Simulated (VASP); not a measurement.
**Li2O: single point with r2SCAN**

Crystal: Li2O.

```xyz
3
Lattice="0.0000 2.2794 2.2794 2.2794 0.0000 2.2794 2.2794 2.2794 0.0000" Properties=species:S:1:pos:R:3 pbc="T T T"
O     0.0000    0.0000    0.0000
Li    1.1397    1.1397    1.1397
Li    3.4190    3.4190    3.4190
```

This cell differs from its parent crystal: volume scaled by 0.94.

```
Program                : VASP 6.6.1
Task                   : single point
Functional             : r2SCAN
Potentials or basis    : VASP PAW PBE potentials, release 64 (O, Li_sv)
Cutoff                 : 830 eV
k mesh                 : 10 × 10 × 10
Occupations            : fermi-dirac, width 0.05 eV
Spin                   : no spin polarisation
Dipole correction      : no
Further INCAR settings : ALGO = Normal; EDIFF = 1e-06; NBANDS = 13
```

```yaml
Pressure: 1.2 GPa
Band_gap_on_the_k_mesh: 5.75 eV, indirect (least direct gap 6.43 eV)
```

Levels at points of the mesh, in eV from the valence-band top:
| k point | band 3 | band 4 | band 5 | band 6 | band 7 | band 8 | band 9 | band 10 |
| --- | --- | --- | --- | --- | --- | --- | --- | --- |
| (0.00, 0.00, 0.00) | -16.43 | 0.00 | 0.00 | 0.00 | 6.43 | 13.34 | 13.34 | 13.34 |
| (0.50, 0.00, 0.00) | -16.23 | -2.81 | -0.46 | -0.46 | 10.35 | 11.30 | 13.29 | 13.29 |
| (0.50, 0.50, 0.00) | -16.19 | -1.59 | -1.45 | -1.45 | 5.75 | 15.15 | 15.15 | 16.60 |

Run time: 51 s on 1 thread of Intel(R) Xeon(R) 6975P-C (Granite Rapids), on a shared host, peak memory 0.17 GiB.

Caveat: the PAW data sets were made with another functional, which shifts forces and pressure a little. A k mesh can miss the band edges.
